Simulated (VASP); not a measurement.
A run of VASP 6.6.1 is set up as follows.

File INCAR:

```
SYSTEM = HfO2
PREC = Accurate
ENCUT = 600
EDIFF = 1E-6
ISMEAR = 0
SIGMA = 0.05
LREAL = .FALSE.
LASPH = .TRUE.
NELM = 120
ALGO = Normal
ISIF = 2
LWAVE = .FALSE.
LCHARG = .FALSE.
NBANDS = 56
GGA_COMPAT = .FALSE.
```

KPOINTS

```
Automatic mesh
0
G
  6 6 3
  0 0 0
```

The input POSCAR:

```
HfO2
1.0
   -2.5575000000     -2.5575000000      0.0000000000
    2.5575000000     -2.5575000000      0.0000000000
    0.0000000000      0.0000000000     10.9800000000
Hf O
4 8
Direct
    0.0000000000      0.0000000000      0.8734631148
    0.5000000000      0.5000000000      0.1746926230
    0.0000000000      0.0000000000      0.4076161202
    0.5000000000      0.5000000000      0.6405396175
    0.5000000000      0.0000000000      0.0582308743
    0.0000000000      0.5000000000      0.2911543716
    0.5000000000      0.0000000000      0.5240778689
    0.0000000000      0.5000000000      0.7570013661
    0.5000000000      0.0000000000      0.2911543716
    0.0000000000      0.5000000000      0.5240778689
    0.5000000000      0.0000000000      0.7570013661
    0.0000000000      0.5000000000      0.0582308743
```

Potentials or basis: VASP PAW LDA potentials, release 64 (Hf_pv, O).

The run is started by

```sh
$ cat potpaw_LDA.64/Hf_pv/POTCAR potpaw_LDA.64/O/POTCAR > POTCAR
$ mpirun -np 1 vasp_std > vasp.out
```

**Question.** What does it give for the band gap on the k mesh?

**Answer.** 0.03 eV.

**Question.** Estimate the largest force.

**Answer.** 3.368 eV/Å.

**Question.** Predict the pressure.

**Answer.** -24.4 GPa.

Forces on the atoms (eV/Å):
```
Hf   0.000  0.000  3.368
Hf   0.000  0.000 -3.131
Hf   0.000  0.000 -2.291
Hf   0.000  0.000 -2.000
O    0.000  0.000 -1.773
O    0.000  0.000  0.980
O    0.000  0.000  1.126
O    0.000  0.000  1.694
O    0.000  0.000  0.980
O    0.000  0.000  1.126
O    0.000  0.000  1.694
O    0.000  0.000 -1.773
```

Caveat: the stress differs along the axes, from -40 to -17 GPa; semilocal functionals underestimate gaps, and a narrow one can read as zero; spin-orbit coupling is left out, which moves the levels of the heavy elements; forces of over 1 eV/Å act on the atoms, so gaps and moduli don't describe the material at rest. A k mesh can miss the band edges.

Cost: the LDA single point behind this (12 atoms in its input) took 8.5 min on one MPI rank of virtual AMD Turin. The host was shared with other jobs, which can slow a run.
